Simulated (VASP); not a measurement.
Input of a VASP 6.6.1 run:

File INCAR:

```
ALGO = Normal
EDIFF = 1E-6
ENCUT = 700
GGA = PS
GGA_COMPAT = False
ISIF = 2
ISMEAR = 0
LASPH = True
LCHARG = False
LREAL = False
LWAVE = False
NBANDS = 21
NELM = 120
PREC = Accurate
SIGMA = 0.1
```

The input KPOINTS:

```
k-points
0
Gamma
  8 8 8
```

File POSCAR:

```
Cr
1.0
    0.0000000000      1.9679603613      4.2919206281
    1.3748338084      0.0000000000      4.2919206281
    1.3748338084      1.9679603613      0.0000000000
Cr
2
Direct
    0.1317571488      0.1317571488      0.8682428512
    0.8682428512      0.8682428512      0.1317571488
```

Potentials or basis: VASP PAW PBE potentials, release 64 (Cr_sv).

Command:

```bash
$ cat potpaw_PBE.64/Cr_sv/POTCAR > POTCAR
$ mpirun -np 1 vasp_std > vasp.out
```

(1) Predict the band gap on the k mesh.

(2) What does it give for the pressure?

## Answers

(1) zero (bands 14 and 15 overlap by 1.07 eV).

(2) -0.9 GPa.

Caveat: the k points lie up to 0.36 Å⁻¹ apart, too coarse for converged energies and pressures of a metal; the PAW data sets were made with another functional, which shifts forces and pressure a little; the run has no spin polarisation.

Run time: the PBEsol single point behind this (2 atoms in its input) took 1.7 min (wall time) on one MPI rank of AMD EPYC 9R14 (Zen 4). The host was shared with other jobs.
